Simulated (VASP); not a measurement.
# As2Se (P6/mmm) in VASP: relaxation of cell and atoms with PBE

Aim: the relaxation of cell and atoms of As2Se with PBE.

All numbers are computed with VASP 6.6.1; they aren't measurements. Logs are shortened: lines on timing, memory, paths and dates and some standing lists are left out, and cuts for length are marked.

## 1. The cell of the first run

Symmetry: P6/mmm, No. 191, hexagonal system. The conventional cell has a = 4.746 Å, b = 4.746 Å, c = 3.423 Å, α = 90.00°, β = 90.00°, γ = 120.00°. As (site symmetry -6m2) has 5 As at 2.74 to 3.42 Å and 6 Se at 3.23 Å within 3.6 Å. Within 4.2 Å of Se (site symmetry 6/mmm) lie 12 As at 3.23 Å and 2 Se at 3.42 Å.

The cell was generated, and may not be a known phase.

## 2. Relaxation of cell and atoms, PBE

INCAR

```
SYSTEM = As2Se
  PREC = Accurate
  ENCUT = 500
  EDIFF = 1E-7
  ISMEAR = 0
  SIGMA = 0.2
  LREAL = .False.
  LASPH = .True.
  NELM = 120
  ALGO = Normal
  ISIF = 3
  LWAVE = .False.
  LCHARG = .False.
  GGA = PE
  IBRION = 2
  NSW = 36
  EDIFFG = -0.08
  GGA_COMPAT = .False.
  NELMIN = 4
```

KPOINTS

```
Automatic mesh
0
Gamma
  5 5 6
  0 0 0
```

POSCAR

```
As2Se
1.0
    4.7455437000      0.0000000000      0.0000000000
   -2.3727718500      4.1097614000      0.0000000000
    0.0000000000      0.0000000000      3.4225615600
As Se
2 1
Direct
    0.3333333300      0.6666666700      0.5000000000
    0.6666666700      0.3333333300      0.5000000000
    0.0000000000      0.0000000000      0.0000000000
```

Potentials or basis: VASP PAW PBE potentials, release 64 (As, Se).

The run is started by

```sh
$ cat potpaw_PBE.64/As/POTCAR potpaw_PBE.64/Se/POTCAR > POTCAR
$ mpirun -np 1 vasp_std > vasp.out
```

OUTCAR:

```text
SYSTEM = As2Se
   PREC = Accurate
   ENCUT = 500
   EDIFF = 1E-7
   ISMEAR = 0
   LREAL = .False.
   LASPH = .True.
   NELM = 120
   ISIF = 3
   GGA = PE
   IBRION = 2
   NSW = 36
   EDIFFG = -0.08
   NELMIN = 4

 ion  position               nearest neighbor table
   1  0.333  0.667  0.500-   2 2.74   2 2.74   2 2.74
   2  0.667  0.333  0.500-   1 2.74   1 2.74   1 2.74
   3  0.000  0.000  0.000-

  LATTYP: Found a hexagonal cell.
 ALAT       =     4.7455437000
 C/A-ratio  =     0.7212158978

  Lattice vectors:

 A1 = (   4.7455437000,   0.0000000000,   0.0000000000)
 A2 = (  -2.3727718500,   4.1097614000,   0.0000000000)
 A3 = (   0.0000000000,   0.0000000000,   3.4225615600)

Analysis of symmetry for initial positions (statically):
=====================================================================
 Subroutine PRICEL returns:
 Original cell was already a primitive cell.

 Routine SETGRP: Setting up the symmetry group for a
 hexagonal supercell.

 Subroutine GETGRP returns: Found 24 space group operations
 (whereof 24 operations were pure point group operations)
 out of a pool of 24 trial point group operations.

The static configuration has the point symmetry D_6h.

Analysis of symmetry for dynamics (positions and initial velocities):
=====================================================================
 Subroutine PRICEL returns:
 Original cell was already a primitive cell.

 Routine SETGRP: Setting up the symmetry group for a
 hexagonal supercell.

 Subroutine GETGRP returns: Found 24 space group operations
 (whereof 24 operations were pure point group operations)
 out of a pool of 24 trial point group operations.

The dynamic configuration has the point symmetry D_6h.

 Subroutine INISYM returns: Found 24 space group operations
 (whereof 24 operations are pure point group operations),
 and found     1 'primitive' translations

----------------------------------------------------------------------------------------

                                     Primitive cell

  volume of cell :      66.7504

  direct lattice vectors                    reciprocal lattice vectors
     4.745543700  0.000000000  0.000000000     0.210724010  0.121661564  0.000000000
    -2.372771850  4.109761400  0.000000000     0.000000000  0.243323128  0.000000000
     0.000000000  0.000000000  3.422561560     0.000000000  0.000000000  0.292178821

  length of vectors
     4.745543700  4.745543701  3.422561560     0.243323128  0.243323128  0.292178821

  position of ions in fractional coordinates (direct lattice)
     0.333333330  0.666666670  0.500000000
     0.666666670  0.333333330  0.500000000
     0.000000000  0.000000000  0.000000000

  ion indices of the primitive-cell ions
   primitive index   ion index
                 1           1
                 2           2
                 3           3

----------------------------------------------------------------------------------------

 KPOINTS: Automatic mesh

Automatic generation of k-mesh.
 Grid dimensions read from file:
 generate k-points for:    5    5    6

 Generating k-lattice:

  Cartesian coordinates                     Fractional coordinates (reciprocal lattice)
     0.042144802  0.024332313  0.000000000     0.200000000 -0.000000000  0.000000000
     0.000000000  0.048664626  0.000000000     0.000000000  0.200000000  0.000000000
     0.000000000  0.000000000  0.048696470     0.000000000  0.000000000  0.166666667

  Length of vectors
     0.048664626  0.048664626  0.048696470

  Shift w.r.t. Gamma in fractional coordinates (k-lattice)
     0.000000000  0.000000000  0.000000000

 Subroutine IBZKPT returns following result:
 ===========================================

 Found     20 irreducible k-points:

 Following reciprocal coordinates:
            Coordinates               Weight
  0.000000  0.000000  0.000000      1.000000
  0.200000 -0.000000  0.000000      6.000000
  0.400000 -0.000000  0.000000      6.000000
  0.200000  0.200000  0.000000      6.000000
  0.400000  0.200000  0.000000      6.000000
  0.000000  0.000000  0.166667      2.000000
[... 12 lines left out ...]
  0.200000  0.200000  0.500000      6.000000
  0.400000  0.200000  0.500000      6.000000
   k-points           NKPTS =     20   k-points in BZ     NKDIM =     20   number of bands    NBANDS=     12
   number of dos      NEDOS =    301   number of ions     NIONS =      3
   total plane-waves  NPLWV =  36288
   dimension x,y,z NGX =    36 NGY =   36 NGZ =   28
   dimension x,y,z NGXF=    72 NGYF=   72 NGZF=   56
   ions per type =               2   1
   NGX,Y,Z   is equivalent  to a cutoff of  12.61, 12.61, 13.60 a.u.
   NGXF,Y,Z  is equivalent  to a cutoff of  25.22, 25.22, 27.20 a.u.
 SYSTEM =  As2Se
   PREC   = accura    normal or accurate (medium, high low for compatibility)
   ISTART =      0    job   : 0-new  1-cont  2-samecut
   ICHARG =      2    charge: 1-file 2-atom 10-const
   ISPIN  =      1    spin polarized calculation?
   LNONCOLLINEAR =      F non collinear calculations
   LSORBIT =      F    spin-orbit coupling
   LASPH  =      T    aspherical Exc in radial PAW
   ENCUT  =  500.0 eV  36.75 Ry    6.06 a.u.   8.65  8.65  6.24*2*pi/ulx,y,z
   NELM   =    120;   NELMIN=  4; NELMDL= -5     # of ELM steps
   EDIFF  = 0.1E-06   stopping-criterion for ELM
   LREAL  =      F    real-space projection
   EDIFFG = -.8E-01   stopping-criterion for IOM
   NSW    =     36    number of steps for IOM
   IBRION =      2    ionic relax: 0-MD 1-quasi-New 2-CG
   NFREE  =      1    steps in history (QN), initial steepest desc. (CG)
   ISIF   =      3    stress and relaxation
   ISYM   =      2    0-nonsym 1-usesym 2-fastsym
   POTIM  = 0.5000    time-step for ionic-motion
   TEBEG  =    0.0;   TEEND  =   0.0 temperature during run
   PSTRESS=    0.0 pullay stress
   NELECT =      16.0000    total number of electrons
   NUPDOWN=      -1.0000    fix difference up-down
   EMIN   =  10.00;   EMAX   =-10.00  energy-range for DOS
   EFERMI =   0.00;   METHOD = LEGACY
   ISMEAR =     0;   SIGMA  =   0.20  broadening in eV -4-tet -1-fermi 0-gaus
   EFERMI_NEDOS =   21; number of points for ismear=-14 and -15
   IALGO  =     38    algorithm
   IMIX   =      4    mixing-type and parameters
     AMIX     =   0.40;   BMIX     =  1.00
     AMIX_MAG =   1.60;   BMIX_MAG =  1.00
  volume/ion in A,a.u.               =      22.25       150.15
  Fermi-wavevector in a.u.,A,eV,Ry     =   1.016944  1.921745 14.070796  1.034174
  Thomas-Fermi vector in A             =   2.150316
   LORBIT       =      0    0 simple, 1 ext, 2 COOP (PROOUT), +10 PAW based schemes
   GGA     = PE    functional components
   LHFCALC =     F    Hartree Fock is set to
   AEXX    =    0.0000 exact exchange contribution
   IVDW    =     0    specifies the selected vdW correction
   LEPSILON=     F    determine dielectric tensor
   LRPA    =     F    only Hartree local field effects (RPA)
 conjugate gradient relaxation of ions
 non-spin polarized calculation
 Gauss-broadening in eV      SIGMA  =   0.20
  energy-cutoff  :      500.00
  volume of cell :       66.75
 maximum number of plane-waves:      1723
 NGX is ok and might be reduce to    36

--------------------------------------- Ionic step        1  -------------------------------------------

 number of electron      16.0000001 magnetization

 Free energy of the ion-electron system (eV)
  ---------------------------------------------------
  ext. energy  EPLUGINS =         0.00000000
  ---------------------------------------------------
  free energy    TOTEN  =       -11.41836494 eV

  energy without entropy =      -11.35856079  energy(sigma->0) =      -11.38846286

 E-fermi :   4.6669     XC(G=0): -10.0744

 val. band max:        4.6635585617   @ k =   0.2000  -0.0000   0.3333
 cond. band min:       4.6934032020   @ k =   0.4000  -0.0000   0.0000
 fundamental gap:      0.0298446404
 Fermi energy:         4.6669130769

 k-point     1 :       0.0000    0.0000    0.0000
  band No.  band energies     occupation
      1      -9.8582      2.00000
      2      -5.9803      2.00000
      3      -3.5197      2.00000
      4       0.9832      2.00000
      5       0.9832      2.00000
      6       1.2294      2.00000
      7       1.2294      2.00000
      8       3.1071      2.00000
      9       7.0262      0.00000
     10       8.1843      0.00000
     11       9.0411      0.00000
     12       9.0417      0.00000

 k-point     2 :       0.2000   -0.0000    0.0000
  band No.  band energies     occupation
      1      -9.5724      2.00000
      2      -6.2987      2.00000
      3      -4.3471      2.00000
      4      -0.1607      2.00000
      5       0.8562      2.00000
      6       2.8664      2.00000
      7       3.3949      2.00000
      8       3.4375      2.00000
      9       6.6677      0.00000
     10       7.6503      0.00000
     11       7.7428      0.00000
     12       8.7158      0.00000
[... 438 lines left out ...]
 POSITION                                       TOTAL-FORCE (eV/Angst)
 -----------------------------------------------------------------------------------
     -0.00000      2.64050      1.69697         0.000000     -0.000000      0.000000
      2.28674      1.32025      1.69697        -0.000000      0.000000     -0.000000
      0.00000      0.00000      0.00000         0.000000     -0.000000     -0.000000
 -----------------------------------------------------------------------------------
    total drift:                               -0.000000      0.000000      0.000000

  FREE ENERGIE OF THE ION-ELECTRON SYSTEM (eV)
  ---------------------------------------------------
  free  energy   TOTEN  =       -11.5350194046 eV

  energy  without entropy=      -11.4816331843  energy(sigma->0) =      -11.50832629

--------------------------------------- Ionic step        6  -------------------------------------------

 number of electron      15.9999999 magnetization

 Free energy of the ion-electron system (eV)
  ---------------------------------------------------
  ext. energy  EPLUGINS =         0.00000000
  ---------------------------------------------------
  free energy    TOTEN  =       -11.53770588 eV

  energy without entropy =      -11.48595074  energy(sigma->0) =      -11.51182831

 E-fermi :   5.5561     XC(G=0): -10.3896

 val. band max:        5.5289547457   @ k =   0.4000  -0.0000   0.0000
 cond. band min:       5.6196114591   @ k =   0.4000   0.2000   0.1667
 fundamental gap:      0.0906567134
 Fermi energy:         5.5560563368

 k-point     1 :       0.0000    0.0000    0.0000
  band No.  band energies     occupation
      1      -9.6935      2.00000
      2      -5.1490      2.00000
      3      -2.2513      2.00000
      4       1.4742      2.00000
      5       1.4742      2.00000
      6       1.8267      2.00000
      7       1.8267      2.00000
      8       3.1686      2.00000
      9       7.8858      0.00000
     10       9.1794      0.00000
     11       9.3375      0.00000
     12      10.2265      0.00000

 k-point     2 :       0.2000   -0.0000    0.0000
  band No.  band energies     occupation
      1      -9.3652      2.00000
      2      -5.5526      2.00000
      3      -3.3925      2.00000
      4       0.2539      2.00000
      5       1.5394      2.00000
      6       3.5011      2.00000
      7       3.5798      2.00000
      8       4.2531      2.00000
      9       7.4075      0.00000
     10       8.6049      0.00000
     11       8.7604      0.00000
     12       9.8923      0.00000
[... 290 lines left out ...]
 POSITION                                       TOTAL-FORCE (eV/Angst)
 -----------------------------------------------------------------------------------
     -0.00000      2.63045      1.72200         0.000000      0.000000     -0.000000
      2.27804      1.31522      1.72200        -0.000000     -0.000000      0.000000
      0.00000      0.00000      0.00000        -0.000000      0.000000      0.000000
 -----------------------------------------------------------------------------------
    total drift:                               -0.000000      0.000000      0.000000

  FREE ENERGIE OF THE ION-ELECTRON SYSTEM (eV)
  ---------------------------------------------------
  free  energy   TOTEN  =       -11.5377058811 eV

  energy  without entropy=      -11.4859507379  energy(sigma->0) =      -11.51182831

 reached required accuracy - stopping structural energy minimisation
```

Run time: 82 s. Hardware: 1 thread of Intel Xeon (Emerald Rapids), shared host; peak memory 0.2 GiB.

Results:

```
Free energy                           : -11.5377 eV
Relaxed volume                        : 20.64 Å³/atom
Relaxed cell                          : a = 4.556 Å, b = 4.556 Å, c = 3.444 Å, α = 90.00°, β = 90.00°, γ = 120.00°
Space group after relaxing (to 0.1 Å) : P6/mmm (No. 191)
Energy gained by relaxing             : 39.8 meV/atom
Ionic steps                           : 6
Pressure after relaxing               : 0.1 GPa
Band gap on the k mesh                : zero (bands 8 and 9 overlap by 2.68 eV)
```

Stress tensor (GPa, compression positive):
```
-0.01  0.00  0.00
 0.00 -0.01  0.00
 0.00  0.00  0.22
```

The path:
| step | energy change (eV) | largest force (eV/Å) | pressure (GPa) | volume (Å³) |
| --- | --- | --- | --- | --- |
| 1 | 0.0000 | 0.0000 | -5.38 | 66.75 |
| 2 | -0.1050 | 0.0000 | 2.21 | 59.77 |
| 3 | -0.1151 | 0.0000 | 0.20 | 61.22 |
| 4 | -0.1150 | 0.0000 | 0.06 | 61.33 |
| 5 | -0.1167 | 0.0000 | 0.06 | 61.48 |
| 6 | -0.1193 | 0.0000 | 0.07 | 61.91 |

Final structure:
```cif
data_structure
_symmetry_space_group_name_H-M 'P 1'
_symmetry_Int_Tables_number 1
_cell_length_a 4.5561
_cell_length_b 4.5561
_cell_length_c 3.4440
_cell_angle_alpha 90.000
_cell_angle_beta 90.000
_cell_angle_gamma 120.000
_cell_volume 61.91
loop_
_atom_site_label
_atom_site_type_symbol
_atom_site_fract_x
_atom_site_fract_y
_atom_site_fract_z
_atom_site_occupancy
As1 As 0.33333 0.66667 0.50000 1
As2 As 0.66667 0.33333 0.50000 1
Se1 Se 0.00000 0.00000 0.00000 1
```

The gap in the log of VASP goes by the Fermi energy; the results here count the filled bands.